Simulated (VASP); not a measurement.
Write the native input for VASP 6.6.1 that does the following.

```yaml
Task: relaxation of the atoms
Functional: PBE
Potentials_or_basis: VASP PAW PBE potentials, release 64 (Zn, O)
Cutoff: 520 eV
k_mesh: 9 × 6 × 1
Occupations: fermi-dirac, width 0.02 eV
Spin: no spin polarisation
Dipole_correction: yes
Further_INCAR_settings: ALGO = Normal; EDIFF = 1e-06; IBRION = 2; EDIFFG = -0.01; NSW = 32
```

The structure of ZnO lies in POSCAR:

```
ZnO
1.0
    3.2791047000      0.0000000000      0.0000000000
    0.0000000000      5.2939910131      0.0000000000
    0.0000000000      0.0000000000     16.9466000000
Zn O
2 2
Direct
    0.7500000000      0.0813865661      0.5095939975
    0.2500000000      0.5813875750      0.4904059394
    0.7500000000      0.4186134862      0.4742816960
    0.2500000000      0.9186123728      0.5257183671
```

The input as run:

INCAR

```
ALGO = Normal
DIPOL = 0.5 0.5 0.500
EDIFF = 1E-6
EDIFFG = -0.01
ENCUT = 520
GGA = PE
IBRION = 2
IDIPOL = 3
ISIF = 2
ISMEAR = -1
LASPH = True
LCHARG = False
LDIPOL = True
LREAL = False
LWAVE = False
NELM = 60
NSW = 32
PREC = Accurate
SIGMA = 0.02
```

KPOINTS

```
k-points
0
Gamma
  9 6 1
```

Potentials or basis: VASP PAW PBE potentials, release 64 (Zn, O).

Launch:

```console
$ cat potpaw_PBE.64/Zn/POTCAR potpaw_PBE.64/O/POTCAR > POTCAR
$ mpirun -np 1 vasp_std > vasp.out
```

It gave:

```yaml
Energy_gained_by_relaxing: 0.4 meV/atom
Ionic_steps: 15
Largest_force_after_relaxing: 0.006 eV/Å
Band_gap_on_the_k_mesh: 1.77 eV
```

Run time: 12 min on 1 thread of Oxide Virtual Turin-like Processor, with other jobs on the host, peak memory 0.39 GiB.
